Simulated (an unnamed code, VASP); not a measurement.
# SnCl2: VASP beside the unnamed code

```
Sn Cl
1.0
     3.95322    0.00000    0.00000
    -1.97661    3.42359    0.00000
     0.00000    0.00000   32.00000
Sn Cl
1 2
Cartesian
  0.0000 0.0000 16.0000
  0.0000 2.2824 17.7079
  0.0000 2.2824 14.2921
```

Change from the starting cell: biaxial strain -0.020.

Alike in both runs: task relaxation of the atoms; functional PBE; dispersion D3(BJ); k mesh 6 × 6 × 1; occupations gaussian, width 0.02 eV; no spin polarisation.

|  | VASP | unnamed code |
| --- | --- | --- |
| version | VASP 6.6.1 | unnamed code |
| potentials or method | VASP PAW PBE potentials, release 64 (Sn_d, Cl) | scalar-relativistic, plane waves, PAW |
| plane-wave cutoff (eV) | 450 | 420 |
| valence electrons in the cell | 28 | 28 |

The unnamed code gave:

* gap on the k mesh at the Fermi level, each at its own relaxed structure (eV): 2.58

**Question.** What did VASP give for the same quantities?

**Answer.** gap on the k mesh at the Fermi level, each at its own relaxed structure (eV): 2.59.

The unnamed code's warnings: stress scf threshold loose.

How long it took:

|  | VASP | unnamed code |
| --- | --- | --- |
| wall time | not given | 24 s |
| run on | 1 core | 1 thread |
| processor | Intel Xeon Platinum 8259CL (Skylake/Cascade Lake) | not recorded |
| launch command | `mpirun -np 1 vasp_std > vasp.out` | `dft run input.yaml --threads 1 --pin off --max-ram 3072MiB --backend cpu --events-out ev --progress --plain --runs-dir out` |

Each run was timed once on a shared host, so it is rough. The unnamed code's time covers its whole relaxation, of 4 steps. The unnamed code was a development build.
